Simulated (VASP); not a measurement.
# TcAu (P4/mmm) in VASP: a series of runs

The runs below take TcAu through single point, relaxation of volume and atoms at fixed shape, with LDA.

All numbers are computed with VASP 6.6.1; they aren't measurements. Logs are shortened: lines on timing, memory, paths and dates and some standing lists are left out, and cuts for length are marked.

## 1. The cell of the first run

It takes space group P4/mmm (No. 123, tetragonal). The conventional cell has a = 2.768 Å, b = 2.768 Å, c = 3.914 Å, α = 90.00°, β = 90.00°, γ = 90.00°. Au (site symmetry 4/mmm) has 4 Au at 2.77 Å and 8 Tc at 2.77 Å within 3.6 Å. Tc (site symmetry 4/mmm) has 8 Au at 2.77 Å and 4 Tc at 2.77 Å within 3.6 Å.

## 2. Single point, LDA

Contents of INCAR:

```
SYSTEM = TcAu
ALGO     = Normal         ! electronic algorithm
EDIFF    = 1E-6           ! SCF threshold, eV
ENCUT    = 500            ! plane-wave cutoff, eV
GGA      = CA             ! functional
GGA_COMPAT= .False.      
ISIF     = 2              ! what is computed and relaxed
ISMEAR   = -1             ! smearing method
LASPH    = .True.         ! aspherical terms in the spheres
LCHARG   = .False.        ! write CHGCAR
LREAL    = .False.        ! projectors in reciprocal space
LWAVE    = .False.        ! write WAVECAR
NBANDS   = 32             ! bands
NELM     = 120            ! most SCF steps
PREC     = Accurate       ! precision mode
SIGMA    = 0.1            ! smearing width, eV
```

Contents of KPOINTS:

```
k-points
0
Gamma
  5 5 5
  0 0 0
```

Contents of POSCAR:

```
TcAu
1.0
    3.9142617131      0.0000000000      0.0000000000
    0.0000000000      3.9142617131      0.0000000000
    0.0000000000      0.0000000000      3.9142617131
Au Tc
2 2
Direct
    0.0000000000      0.0000000000      0.0000000000
    0.0000000000      0.5000000000      0.5000000000
    0.5000000000      0.0000000000      0.5000000000
    0.5000000000      0.5000000000      0.0000000000
```

Potentials or basis: VASP PAW LDA potentials, release 64 (Au, Tc_pv).

Launch:

```bash
> cat potpaw_LDA.64/Au/POTCAR potpaw_LDA.64/Tc_pv/POTCAR > POTCAR
> mpirun -np 1 vasp_std > vasp.out
```

OUTCAR:

```text
SYSTEM = TcAu
   EDIFF = 1E-6
   ENCUT = 500
   GGA = CA
   ISIF = 2
   ISMEAR = -1
   LASPH = .True.
   LREAL = .False.
   NELM = 120
   PREC = Accurate

 ion  position               nearest neighbor table
   1  0.000  0.000  0.000-   2 2.77   3 2.77   4 2.77   2 2.77   3 2.77   2 2.77   4 2.77   2 2.77
                             3 2.77   4 2.77   3 2.77   4 2.77
   2  0.000  0.500  0.500-   1 2.77   3 2.77   4 2.77   1 2.77   4 2.77   1 2.77   3 2.77   1 2.77
                             3 2.77   4 2.77   4 2.77   3 2.77
   3  0.500  0.000  0.500-   1 2.77   2 2.77   4 2.77   1 2.77   4 2.77   2 2.77   4 2.77   4 2.77
                             1 2.77   2 2.77   1 2.77   2 2.77
   4  0.500  0.500  0.000-   1 2.77   2 2.77   3 2.77   2 2.77   3 2.77   1 2.77   3 2.77   3 2.77
                             1 2.77   2 2.77   2 2.77   1 2.77

  LATTYP: Found a simple cubic cell.
 ALAT       =     3.9142617131

  Lattice vectors:

 A1 = (   3.9142617131,   0.0000000000,   0.0000000000)
 A2 = (   0.0000000000,   3.9142617131,   0.0000000000)
 A3 = (   0.0000000000,   0.0000000000,   3.9142617131)

Analysis of symmetry for initial positions (statically):
=====================================================================
 Subroutine PRICEL returns following result:

  LATTYP: Found a simple tetragonal cell.
 ALAT       =     2.7678010007
 C/A-ratio  =     1.4142135624

  Lattice vectors:

 A1 = (   0.0000000000,   1.9571308566,  -1.9571308565)
 A2 = (   0.0000000000,   1.9571308566,   1.9571308566)
 A3 = (   3.9142617131,   0.0000000000,   0.0000000000)

   2 primitive cells build up your supercell.

 Routine SETGRP: Setting up the symmetry group for a
 simple cubic supercell.

 Subroutine GETGRP returns: Found 16 space group operations
 (whereof 16 operations were pure point group operations)
 out of a pool of 48 trial point group operations.

The static configuration has the point symmetry D_4h.

Analysis of symmetry for dynamics (positions and initial velocities):
=====================================================================
 Subroutine PRICEL returns following result:

  LATTYP: Found a simple tetragonal cell.
 ALAT       =     2.7678010007
 C/A-ratio  =     1.4142135624

  Lattice vectors:

 A1 = (   0.0000000000,   1.9571308566,  -1.9571308565)
 A2 = (   0.0000000000,   1.9571308566,   1.9571308566)
 A3 = (   3.9142617131,   0.0000000000,   0.0000000000)

   2 primitive cells build up your supercell.

 Routine SETGRP: Setting up the symmetry group for a
 simple cubic supercell.

 Subroutine GETGRP returns: Found 16 space group operations
 (whereof 16 operations were pure point group operations)
 out of a pool of 48 trial point group operations.

The dynamic configuration has the point symmetry D_4h.

 Subroutine INISYM returns: Found 16 space group operations
 (whereof 16 operations are pure point group operations),
 and found     2 'primitive' translations

----------------------------------------------------------------------------------------

                                     Primitive cell

  volume of cell :      29.9861

  direct lattice vectors                    reciprocal lattice vectors
     0.000000000  1.957130857 -1.957130857     0.000000000  0.255476019 -0.255476019
     0.000000000  1.957130857  1.957130857     0.000000000  0.255476019  0.255476019
     3.914261713  0.000000000  0.000000000     0.255476019  0.000000000  0.000000000

  length of vectors
     2.767801001  2.767801001  3.914261713     0.361297651  0.361297651  0.255476019

  position of ions in fractional coordinates (direct lattice)
     0.000000000  0.000000000  0.000000000
     0.500000000  0.500000000  0.500000000

  ion indices of the primitive-cell ions
   primitive index   ion index
                 1           1
                 2           3

----------------------------------------------------------------------------------------

 KPOINTS: k-points

Automatic generation of k-mesh.
 Grid dimensions read from file:
 generate k-points for:    5    5    5

 Generating k-lattice:

  Cartesian coordinates                     Fractional coordinates (reciprocal lattice)
     0.051095204  0.000000000  0.000000000     0.200000000  0.000000000  0.000000000
     0.000000000  0.051095204  0.000000000     0.000000000  0.200000000  0.000000000
     0.000000000  0.000000000  0.051095204     0.000000000  0.000000000  0.200000000

  Length of vectors
     0.051095204  0.051095204  0.051095204

  Shift w.r.t. Gamma in fractional coordinates (k-lattice)
     0.000000000  0.000000000  0.000000000

 Subroutine IBZKPT returns following result:
 ===========================================

 Found     18 irreducible k-points:

 Following reciprocal coordinates:
            Coordinates               Weight
  0.000000  0.000000  0.000000      1.000000
  0.200000  0.000000  0.000000      2.000000
  0.000000  0.200000  0.000000      4.000000
  0.400000  0.000000  0.000000      2.000000
  0.000000  0.400000  0.000000      4.000000
  0.200000  0.200000  0.000000      8.000000
[... 10 lines left out ...]
  0.200000  0.400000  0.400000      8.000000
  0.400000  0.400000  0.400000      8.000000
   k-points           NKPTS =     18   k-points in BZ     NKDIM =     18   number of bands    NBANDS=     32
   number of dos      NEDOS =    301   number of ions     NIONS =      4
   total plane-waves  NPLWV =  27000
   dimension x,y,z NGX =    30 NGY =   30 NGZ =   30
   dimension x,y,z NGXF=    60 NGYF=   60 NGZF=   60
   ions per type =               2   2
   NGX,Y,Z   is equivalent  to a cutoff of  12.74, 12.74, 12.74 a.u.
   NGXF,Y,Z  is equivalent  to a cutoff of  25.48, 25.48, 25.48 a.u.
 SYSTEM =  TcAu
   PREC   = accura    normal or accurate (medium, high low for compatibility)
   ISTART =      0    job   : 0-new  1-cont  2-samecut
   ICHARG =      2    charge: 1-file 2-atom 10-const
   ISPIN  =      1    spin polarized calculation?
   LNONCOLLINEAR =      F non collinear calculations
   LSORBIT =      F    spin-orbit coupling
   LASPH  =      T    aspherical Exc in radial PAW
   ENCUT  =  500.0 eV  36.75 Ry    6.06 a.u.   7.14  7.14  7.14*2*pi/ulx,y,z
   NELM   =    120;   NELMIN=  2; NELMDL= -5     # of ELM steps
   EDIFF  = 0.1E-05   stopping-criterion for ELM
   LREAL  =      F    real-space projection
   EDIFFG = 0.1E-04   stopping-criterion for IOM
   NSW    =      0    number of steps for IOM
   IBRION =     -1    ionic relax: 0-MD 1-quasi-New 2-CG
   NFREE  =      0    steps in history (QN), initial steepest desc. (CG)
   ISIF   =      2    stress and relaxation
   ISYM   =      2    0-nonsym 1-usesym 2-fastsym
   POTIM  = 0.5000    time-step for ionic-motion
   TEBEG  =    0.0;   TEEND  =   0.0 temperature during run
   PSTRESS=    0.0 pullay stress
   NELECT =      48.0000    total number of electrons
   NUPDOWN=      -1.0000    fix difference up-down
   EMIN   =  10.00;   EMAX   =-10.00  energy-range for DOS
   EFERMI =   0.00;   METHOD = LEGACY
   ISMEAR =    -1;   SIGMA  =   0.10  broadening in eV -4-tet -1-fermi 0-gaus
   EFERMI_NEDOS =   21; number of points for ismear=-14 and -15
   IALGO  =     38    algorithm
   IMIX   =      4    mixing-type and parameters
     AMIX     =   0.40;   BMIX     =  1.00
     AMIX_MAG =   1.60;   BMIX_MAG =  1.00
  volume/ion in A,a.u.               =      14.99       101.18
  Fermi-wavevector in a.u.,A,eV,Ry     =   1.519983  2.872351 31.434195  2.310348
  Thomas-Fermi vector in A             =   2.628895
   LORBIT       =      0    0 simple, 1 ext, 2 COOP (PROOUT), +10 PAW based schemes
   GGA     = CA    functional components
   LHFCALC =     F    Hartree Fock is set to
   AEXX    =    0.0000 exact exchange contribution
   IVDW    =     0    specifies the selected vdW correction
   LEPSILON=     F    determine dielectric tensor
   LRPA    =     F    only Hartree local field effects (RPA)
 non-spin polarized calculation
  energy-cutoff  :      500.00
  volume of cell :       59.97
 maximum number of plane-waves:      1532
 NGX is ok and might be reduce to    30

 number of electron      47.9999986 magnetization

 Free energy of the ion-electron system (eV)
  ---------------------------------------------------
  ext. energy  EPLUGINS =         0.00000000
  ---------------------------------------------------
  free energy    TOTEN  =       -30.75047609 eV

  energy without entropy =      -30.61154724  energy(sigma->0) =      -30.68101166

 E-fermi :  11.9772     XC(G=0): -13.7537

 val. band max:       11.9502331487   @ k =   0.4000   0.4000   0.4000
 cond. band min:      11.9839622431   @ k =   0.0000   0.4000   0.4000
 fundamental gap:      0.0337290944
 Fermi energy:        11.9771745629

 k-point     1 :       0.0000    0.0000    0.0000
  band No.  band energies     occupation
      1     -27.1436      2.00000
      2     -27.1436      2.00000
      3     -26.9561      2.00000
      4     -26.8271      2.00000
      5     -26.6171      2.00000
      6     -26.6171      2.00000
[... 24 lines left out ...]
     31      19.8445      0.00000
     32      21.9465      0.00000

 k-point     2 :       0.2000    0.0000    0.0000
  band No.  band energies     occupation
      1     -27.1450      2.00000
      2     -27.1450      2.00000
      3     -26.9663      2.00000
      4     -26.8328      2.00000
      5     -26.6178      2.00000
      6     -26.6178      2.00000
[... 24 lines left out ...]
     31      18.3327      0.00000
     32      23.0808      0.00000
[... 523 lines left out ...]
     31      18.9940      0.00000
     32      19.9043      0.00000

 k-point    18 :       0.4000    0.4000    0.4000
  band No.  band energies     occupation
      1     -27.2115      2.00000
      2     -27.1628      2.00000
      3     -26.9105      2.00000
      4     -26.8971      2.00000
      5     -26.6214      2.00000
      6     -26.5691      2.00000
[... 24 lines left out ...]
     31      17.7206      0.00000
     32      18.3069      0.00000

------------------------ aborting loop because EDIFF is reached ----------------------------------------

  FORCE on cell =-STRESS in cart. coord.  units (eV):
  Direction    XX          YY          ZZ          XY          YZ          ZX
  --------------------------------------------------------------------------------------
  -------------------------------------------------------------------------------------
  Total        1.7853023     -0.7414218     -0.7414218      0.0000000      0.0000000     -0.0000000
  in kB       47.6949914    -19.8073495    -19.8073495      0.0000000      0.0000000     -0.0000000
  external PRESSURE =       2.6934308 kB  Pullay stress =       0.0000000 kB

 VOLUME and BASIS-vectors are now :
 -----------------------------------------------------------------------------
  energy-cutoff  :      500.00
  volume of cell :       59.97
      direct lattice vectors                 reciprocal lattice vectors
     3.914261713  0.000000000  0.000000000     0.255476019  0.000000000  0.000000000
     0.000000000  3.914261713  0.000000000     0.000000000  0.255476019  0.000000000
     0.000000000  0.000000000  3.914261713     0.000000000  0.000000000  0.255476019

 POSITION                                       TOTAL-FORCE (eV/Angst)
 -----------------------------------------------------------------------------------
      0.00000      0.00000      0.00000        -0.000000      0.000000     -0.000000
      0.00000      1.95713      1.95713        -0.000000      0.000000     -0.000000
      1.95713      0.00000      1.95713         0.000000      0.000000      0.000000
      1.95713      1.95713      0.00000         0.000000     -0.000000     -0.000000
 -----------------------------------------------------------------------------------
    total drift:                                0.000000      0.000000     -0.000000

  FREE ENERGIE OF THE ION-ELECTRON SYSTEM (eV)
  ---------------------------------------------------
  free  energy   TOTEN  =       -30.7504760854 eV

  energy  without entropy=      -30.6115472376  energy(sigma->0) =      -30.68101166
```

Wall time 23 s (1 thread of Intel Xeon (Emerald Rapids), shared host); peak memory 0.16 GiB.

Results:

| Item | Value |
| --- | --- |
| Free energy | -30.7505 eV |
| Pressure | 0.3 GPa |
| Band gap on the k mesh | zero (bands 24 and 25 overlap by 1.65 eV) |

Caveat: the stress differs along the axes, from -2 to 5 GPa; spin-orbit coupling is left out, which moves the levels of the heavy elements.

## 3. Relaxation of volume and atoms at fixed shape, LDA

This run uses another cell than the first one, of 15.52 Å³/atom.

Contents of INCAR:

```
  ALGO = Normal
  EDIFF = 1E-7
  EDIFFG = -0.01
  ENCUT = 500
  GGA = CA
  GGA_COMPAT = False
  IBRION = 2
  ISIF = 8
  ISMEAR = -1
  LASPH = True
  LCHARG = False
  LREAL = False
  LWAVE = False
  NELM = 120
  NELMIN = 4
  NSW = 80
  PREC = Accurate
  SIGMA = 0.1
```

Contents of KPOINTS:

```
k-points
0
Gamma
  5 5 5
```

Contents of POSCAR:

```
TcAu
1.0
    3.9600000000      0.0000000000      0.0000000000
    0.0000000000      3.9600000000      0.0000000000
    0.0000000000      0.0000000000      3.9600000000
Au Tc
2 2
Direct
    0.0000000000      0.0000000000      0.0000000000
    0.0000000000      0.5000000000      0.5000000000
    0.5000000000      0.0000000000      0.5000000000
    0.5000000000      0.5000000000      0.0000000000
```

Potentials or basis: VASP PAW LDA potentials, release 64 (Au, Tc_pv).

Launch:

```bash
> cat potpaw_LDA.64/Au/POTCAR potpaw_LDA.64/Tc_pv/POTCAR > POTCAR
> mpirun -np 1 vasp_std > vasp.out
```

Run time: 2.3 min. Hardware: 1 thread of Intel Xeon 8481C, shared host; peak memory 0.17 GiB.

It converged, with:

```
Free energy                           : -30.7534 eV
Relaxed volume                        : 15.01 Å³/atom
Relaxed cell                          : a = 3.916 Å, b = 3.916 Å, c = 3.916 Å, α = 90.00°, β = 90.00°, γ = 90.00°
Space group after relaxing (to 0.1 Å) : P4/mmm (No. 123)
Energy gained by relaxing             : 13.9 meV/atom
Ionic steps                           : 4
Pressure after relaxing               : 0.0 GPa
Band gap on the k mesh                : zero (bands 24 and 25 overlap by 1.65 eV)
```

Stress tensor (GPa, compression positive):
```
 4.44  0.00  0.00
 0.00 -2.29  0.00
 0.00  0.00 -2.29
```

The path:
```
step  energy change (eV)  largest force (eV/Å)  pressure (GPa)  volume (Å³)
   1              0.0000                0.0000           -8.38        62.10
   2              0.3557                0.0000           28.98        55.08
   3             -0.0557                0.0000           -0.30        60.11
   4             -0.0557                0.0000           -0.04        60.05
```

Final structure:
```yaml
crystal:
  lattice:
    - [3.91590, 0.00000, 0.00000]
    - [0.00000, 3.91590, 0.00000]
    - [0.00000, 0.00000, 3.91590]
  atoms:
    - { symbol: Au, position: [0.00000, 0.00000, 0.00000] }
    - { symbol: Au, position: [0.00000, 0.50000, 0.50000] }
    - { symbol: Tc, position: [0.50000, 0.00000, 0.50000] }
    - { symbol: Tc, position: [0.50000, 0.50000, 0.00000] }
```

Levels at points of the mesh, in eV from the Fermi level:
| k point | band 21 | band 22 | band 23 | band 24 | band 25 | band 26 | band 27 | band 28 |
| --- | --- | --- | --- | --- | --- | --- | --- | --- |
| (0.00, 0.00, 0.00) | 0.83 | 0.83 | 1.29 | 1.34 | 1.34 | 1.62 | 1.73 | 1.73 |

Caveat: spin-orbit coupling is left out, which moves the levels of the heavy elements.

The gap in the log of VASP goes by the Fermi energy; the results here count the filled bands.